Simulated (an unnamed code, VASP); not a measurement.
**Two plane-wave programs on K**

INCAR

```
PREC = Accurate
ENCUT = 520
EDIFF = 1E-7
ISMEAR = -1
SIGMA = 0.1
LREAL = F
LASPH = T
NELM = 60
ALGO = Normal
ISIF = 2
LWAVE = F
LCHARG = F
GGA = CA
NBANDS = 10
```

Contents of KPOINTS:

```
Automatic mesh
0
Gamma
  2 2 2
```

POSCAR

```
K
1.0
   -2.5241928768      2.5241928768      2.5241928768
    2.5241928768     -2.5241928768      2.5241928768
    2.5241928768      2.5241928768     -2.5241928768
K
1
Direct
    0.0000000000      0.0000000000      0.0000000000
```

Input for the unnamed code:

```yaml
crystal:
  lattice:
    - [-2.5241928768, 2.5241928768, 2.5241928768]
    - [2.5241928768, -2.5241928768, 2.5241928768]
    - [2.5241928768, 2.5241928768, -2.5241928768]
  atoms:
    - { symbol: K, position: [0.0, 0.0, 0.0] }
hamiltonian:
  xc: lda
  pseudopotentials:
    kind: paw
    paw:
      K: "pseudopotentials/K.paw"
basis:
  ecutwfc: 420
  fft_grid_basis: typed
kpoints:
  mp_grid: { grid: [2, 2, 2], shift: [0, 0, 0] }
magnetization:
  spin_polarized: false
scf:
  occupations: { method: fermi_dirac, width: 0.1 }
  lower_state_search: "off"
output:
  stress: true
```

Alike in both runs: task single point; functional LDA; k mesh 2 × 2 × 2; occupations fermi-dirac, width 0.1 eV; no spin polarisation.

|  | VASP | unnamed code |
| --- | --- | --- |
| version | VASP 6.6.1 | unnamed code |
| potentials or method | VASP PAW LDA potentials, release 64 (K_sv), cutoff 520 eV | plane waves (420 eV) with PAW, scalar-relativistic |
| valence electrons in the cell | 9 | 9 |

```csv
,VASP,unnamed code,unnamed code less VASP
pressure (GPa),-0.1,-0.1,0.00
```

LDA's correlation is that of Perdew and Zunger in VASP and of Perdew and Wang (1992) in the unnamed code.

The k mesh is coarse, so the values compare programs but aren't converged.

Run times:

|  | unnamed code | VASP |
| --- | --- | --- |
| wall time | 0.21 s | not given |
| run on | 2 threads | 1 core |
| processor | Arm Neoverse V2 | AMD EPYC 7R13 |
| launch command | `dft run input.yaml --threads 2 --pin off --max-ram 5120MiB --backend cpu --events-out ev --progress --plain --runs-dir out` | `mpirun -np 1 vasp_std > vasp.out` |

Each time is that of a single run on a host shared with other jobs, which can slow it. A run may also have computed things that aren't shown. The unnamed code was a development build. These times show the scale of the cost.
